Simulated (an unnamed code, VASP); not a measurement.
## ScAgC4N4: VASP beside the unnamed code

```
Sc Ag C N
1.0
     6.24200    0.00000    0.00000
     0.00000    6.24200    0.00000
     0.00000    0.00000    6.24200
Sc Ag C N
1 1 4 4
Direct
  0.50000 0.50000 0.50000
  0.00000 0.00000 0.00000
  0.19904 0.19904 0.19904
  0.19904 0.80096 0.80096
  0.80096 0.19904 0.80096
  0.80096 0.80096 0.19904
  0.30798 0.30798 0.30798
  0.30798 0.69202 0.69202
  0.69202 0.30798 0.69202
  0.69202 0.69202 0.30798
```

Alike in both runs: functional PBE; k mesh 4 × 4 × 4; occupations gaussian, width 0.1 eV; no spin polarisation.

The unnamed code relaxed the structure, and its values are those at the end. VASP's run is a single point on that final structure, the one shown.

|  | VASP | unnamed code |
| --- | --- | --- |
| version | VASP 6.6.1 | unnamed code |
| potentials or method | VASP PAW PBE potentials, release 64 (Sc_sv, Ag_sv_GW, C, N) | scalar-relativistic, plane waves, PAW |
| plane-wave cutoff (eV) | 700 | 420 |
| valence electrons in the cell | 66 | 66 |

```tsv
	VASP	unnamed code	unnamed code less VASP
gap on the k mesh at the Fermi level (eV)	2.73	2.74	+0.008
least direct gap on the mesh (eV)	2.75	2.75	+0.009
pressure (GPa)	0.5	0.2	-0.28
rms of the force components (eV/Å)	0.160	0.005	-0.1550
```

One of these differences is far larger than is usual between the two programs; its cause wasn't traced.

Noted on VASP's run: the standard files for N, O and F lose accuracy on very short bonds.

Time and hardware:

- unnamed code: 32 s of wall time on 1 thread of an Intel Xeon 6975P-C (Granite Rapids), started by `dft run input.yaml --threads 1 --pin off --max-ram 2560MiB --backend cpu --events-out ev --progress --plain --runs-dir out`.

Each run was timed once on a shared host, so it is rough. The unnamed code's time covers its whole relaxation, of 5 steps. The unnamed code was a development build.
